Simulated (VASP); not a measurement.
## BN: single point with PBE+D3(BJ)

System: BN, a slab with vacuum.

```xyz
2
Lattice="2.5061 0.0000 0.0000 -1.2531 2.1704 0.0000 0.0000 0.0000 26.0058" Properties=species:S:1:pos:R:3 pbc="T T T"
B     1.2531    0.7235   13.0015
N     0.0000    1.4469   13.0044
```

This cell differs from its parent crystal: a layer taken out of the bulk.

| Item | Value |
| --- | --- |
| Program | VASP 6.6.1 |
| Task | single point |
| Functional | PBE |
| Dispersion | D3(BJ) |
| Potentials or basis | VASP PAW PBE potentials, release 64 (B, N) |
| Cutoff | 520 eV |
| k mesh | 9 × 9 × 1 |
| Occupations | gaussian, width 0.1 eV |
| Spin | no spin polarisation |
| Dipole correction | yes |
| Further INCAR settings | ALGO = Normal; EDIFF = 1e-06; NBANDS = 11; NELMDL = -8 |

```
Largest force              : 0.042 eV/Å
Band gap on the k mesh     : 4.68 eV
Dispersion energy per atom : -0.077 eV
```

Forces on the atoms (eV/Å):
```
B    0.000  0.000  0.042
N    0.000  0.000 -0.042
```

Levels at points of the mesh, in eV from the valence-band top:
```
           k point  band 1  band 2  band 3  band 4  band 5  band 6  band 7  band 8  band 9
(0.00, 0.00, 0.00)  -17.66   -5.24   -1.34   -1.34    4.68    5.57    5.85    6.31    6.57
```

It took 36 s on 1 thread of AMD EPYC 7R13 Processor (Zen 3) (shared host), peak memory 0.22 GiB.

Caveat: the cell differs from its parent crystal (a layer taken out of the bulk).
